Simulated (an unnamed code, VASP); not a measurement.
## HfO2: VASP beside the unnamed code

Contents of INCAR:

```
SYSTEM = HfO2
PREC = Accurate ; ENCUT = 520
EDIFF = 1E-6 ; ISMEAR = 0
SIGMA = 0.02 ; LREAL = .False.
LASPH = .True. ; NELM = 120
ALGO = Normal ; ISIF = 2
LWAVE = .False. ; LCHARG = .False.
LDIPOL = .True. ; IDIPOL = 3
DIPOL = 0.5 0.5 0.500 ; GGA = PE
IVDW = 12 ; NBANDS = 18
GGA_COMPAT = .False. ; NELMDL = -8
```

Contents of KPOINTS:

```
Automatic mesh
0
Gamma
  9 9 1
  0 0 0
```

File POSCAR:

```
HfO2
1.0
    3.0700000000      0.0000000000      0.0000000000
   -1.5350000000      2.6586979896      0.0000000000
    0.0000000000      0.0000000000     32.0000000000
Hf O
1 2
Direct
    0.0000000000      0.0000000000      0.5000000000
    0.3333333333      0.6666666667      0.5314843750
    0.6666666667      0.3333333333      0.4685156250
```

Input for the unnamed code:

```yaml
crystal:
  lattice:
    - [3.07, 0.0, 0.0]
    - [-1.535, 2.6586979896, 0.0]
    - [0.0, 0.0, 32.0]
  atoms:
    - { symbol: Hf, position: [0.0, 0.0, 0.5] }
    - { symbol: O, position: [0.3333333333, 0.6666666667, 0.531484375] }
    - { symbol: O, position: [0.6666666667, 0.3333333333, 0.468515625] }
  periodic: [true, true, false]
basis:
  ecutwfc: 420
kpoints:
  mp_grid: { grid: [9, 9, 1] }
hamiltonian:
  xc: pbe
  pseudopotentials: { kind: paw, paw: { folder: soft_1 } }
  dispersion: d3bj
scf:
  occupations: { method: gaussian, width: 0.02 }
output:
  forces: true
  stress: true
  eigenvalues: true
```

Alike in both runs: task single point; functional PBE; dispersion D3(BJ); k mesh 9 × 9 × 1; occupations gaussian, width 0.02 eV; no spin polarisation.

|  | VASP | unnamed code |
| --- | --- | --- |
| version | VASP 6.6.1 | unnamed code |
| potentials or method | VASP PAW PBE potentials, release 64 (Hf_pv, O), cutoff 520 eV | scalar-relativistic, plane waves, PAW |
| valence electrons in the cell | 22 | 38 |

The unnamed code gave:

* gap on the k mesh at the Fermi level (eV): 4.97
* least direct gap on the mesh (eV): 5.28
* rms of the force components (eV/Å): 0.485

Problem. What did VASP give for the same quantities?

Solution. gap on the k mesh at the Fermi level (eV): 5.01; least direct gap on the mesh (eV): 5.31; rms of the force components (eV/Å): 0.367.

Atom by atom the forces differ by 0.118 eV/Å (rms over components). VASP's potentials hold 22 valence electrons a cell and the unnamed code's 38, so a difference there can come from the potentials and not from the codes.

Spin-orbit coupling is off throughout.

How long it took:

|  | VASP | unnamed code |
| --- | --- | --- |
| wall time | not given | 5.2 s |
| run on | 1 core | 1 thread |
| processor | Intel Xeon 6975P-C (Granite Rapids) | Arm Neoverse V2 |
| launch command | `mpirun -np 1 vasp_std > vasp.out` | `dft run input.yaml --threads 1 --pin off --max-ram 3072MiB --backend cpu --events-out ev --progress --plain --runs-dir out` |

Each run was timed once on a host shared with other jobs, which can slow it. A run may also have computed things that aren't shown. The unnamed code was a development build. These times show the scale of the cost.
